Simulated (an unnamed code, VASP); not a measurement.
**Au: VASP beside the unnamed code**

```
Au
1.0
     2.90000    0.00000    0.00000
    -1.45000    2.51147    0.00000
     0.00000    0.00000    5.02640
Au
2
Direct
  0.33333 0.66667 0.75000
  0.66667 0.33333 0.25000
```

Change from the starting cell: z stretched by +3 %, ions relaxed.

Alike in both runs: functional PBE; k mesh 18 × 18 × 10; occupations fermi-dirac, width 0.05 eV; no spin polarisation.

The unnamed code relaxed the structure, and its values are those at the end. VASP's run is a single point on that final structure, the one shown.

|  | VASP | unnamed code |
| --- | --- | --- |
| version | VASP 6.6.1 | unnamed code |
| potentials or method | VASP PAW PBE potentials, release 64 (Au) | plane-wave PAW, scalar-relativistic |
| plane-wave cutoff (eV) | 500 | 420 |
| valence electrons in the cell | 22 | 38 |

```csv
,VASP,unnamed code,unnamed code less VASP
pressure (GPa),-2.0,-1.8,+0.20
```

VASP's potentials hold 22 valence electrons a cell and the unnamed code's 38, so a difference there can come from the potentials and not from the codes. The unnamed code's warnings: stress scf threshold loose.

Neither program's run includes spin-orbit coupling.

Run times:

- unnamed code: 29 s of wall time on 1 thread of an Intel Xeon at 2.5 GHz (Skylake/Cascade Lake), started by `dft run input.yaml --threads 1 --pin off --max-ram 3072MiB --backend cpu --events-out ev --progress --plain --runs-dir out`.

Each time is that of a single run on a shared host, so it is rough. The unnamed code's time covers its whole relaxation. The unnamed code was a development build.
